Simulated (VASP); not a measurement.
Input of a VASP 6.6.1 run:

Contents of INCAR:

```
ALGO     = Normal         # electronic algorithm
EDIFF    = 1E-6           # SCF threshold, eV
ENCUT    = 500            # plane-wave cutoff, eV
GGA      = PE             # functional
GGA_COMPAT= False        
ISIF     = 2              # what is computed and relaxed
ISMEAR   = 0              # smearing method
LASPH    = True           # aspherical terms in the spheres
LCHARG   = False          # write CHGCAR
LREAL    = False          # projectors in reciprocal space
LWAVE    = False          # write WAVECAR
NBANDS   = 64             # bands
NELM     = 120            # most SCF steps
PREC     = Accurate       # precision mode
SIGMA    = 0.1            # smearing width, eV
```

File KPOINTS:

```
k-points
0
Gamma
  6 6 1
```

The input POSCAR:

```
Ga2As5
1.0
    3.9782211051      0.0000000000      0.0000000000
   -1.9891105526      3.4452405389      0.0000000000
    0.0000000000      0.0000000000     25.5283786945
Ga As
4 10
Direct
    0.3333333333      0.6666666667      0.1246427896
    0.6666666667      0.3333333333      0.8753572104
    0.3333333333      0.6666666667      0.2944219376
    0.6666666667      0.3333333333      0.7055780624
    0.0000000000      0.0000000000      0.1551344818
    0.3333333333      0.6666666667      0.0222954932
    0.0000000000      0.0000000000      0.8448655182
    0.6666666667      0.3333333333      0.9777045068
    0.6666666667      0.3333333333      0.2626972979
    0.3333333333      0.6666666667      0.3978428706
    0.6666666667      0.3333333333      0.4453568206
    0.3333333333      0.6666666667      0.7373027021
    0.6666666667      0.3333333333      0.6021571294
    0.3333333333      0.6666666667      0.5546431794
```

Potentials or basis: VASP PAW PBE potentials, release 64 (Ga_d, As).

Command:

```bash
$ cat potpaw_PBE.64/Ga_d/POTCAR potpaw_PBE.64/As/POTCAR > POTCAR
$ mpirun -np 1 vasp_std > vasp.out
```

(1) Predict the band gap on the k mesh.

(2) Predict the largest force.

Results:

(1) zero (bands 51 and 52 overlap by 0.26 eV).

(2) 0.154 eV/Å.

Caveat: semilocal functionals underestimate gaps, and a narrow one can read as zero.

Run time: the PBE single point behind this (14 atoms in its input) took 4.6 min on one MPI rank of Intel Xeon 8481C. The host was shared with other jobs, which can slow a run.
